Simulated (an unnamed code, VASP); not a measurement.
## AlC in VASP and in the unnamed code

```
CELL_PARAMETERS angstrom
2.53314 0.00019 -0.02189
-1.26627 6.41606 0.14768
-0.10960 0.21494 12.35463
ATOMIC_POSITIONS crystal
Al 0.36866 0.24089 0.32063
Al 0.01840 0.51615 0.45970
Al 0.69080 0.87265 0.38858
Al 0.33975 0.14347 0.54426
Al 0.98985 0.41881 0.68314
Al 0.66764 0.78728 0.61561
C 0.09841 0.22533 0.99792
C 0.76516 0.55878 0.99815
C 0.43182 0.89202 0.99797
C 0.54311 0.11479 0.99787
C 0.20990 0.44826 0.99809
C 0.87652 0.78157 0.99809
```

Change from the starting cell: cell x3, atoms moved at random (sigma 0.15 Å) and cell strained at random (1.5 %), then relaxed without symmetry.

Alike in both runs: functional PBE; k mesh 8 × 8 × 2; occupations gaussian, width 0.2 eV; no spin polarisation.

The unnamed code relaxed the structure, and its values are those at the end. VASP's run is a single point on that final structure, the one shown.

```csv
,VASP,unnamed code
version,VASP 6.6.1,unnamed code
potentials or method,"VASP PAW PBE potentials, release 64 (Al, C)","scalar-relativistic, plane waves, PAW"
plane-wave cutoff (eV),600,420
valence electrons in the cell,42,42
```

```csv
,VASP,unnamed code,unnamed code less VASP
gap on the k mesh at the Fermi level (eV),none,none,-
pressure (GPa),0.0,0.0,+0.02
rms of the force components (eV/Å),0.004,0.004,+0.0002
```

A gap of «none» marks a metal or a gap that the smearing closes. The functional is the same, so the differences come from potentials, cutoffs and numerics.

Cost of the runs:

- unnamed code: 269 s of wall time on 4 threads of an Arm Neoverse V1, started by `dft run input.yaml --threads 4 --pin off --max-ram 10240MiB --backend cpu --events-out ev --progress --plain --runs-dir out`.

Each time is that of a single run on a shared host, so it is rough. The unnamed code's time covers its whole relaxation, of 18 steps. The unnamed code was a development build.
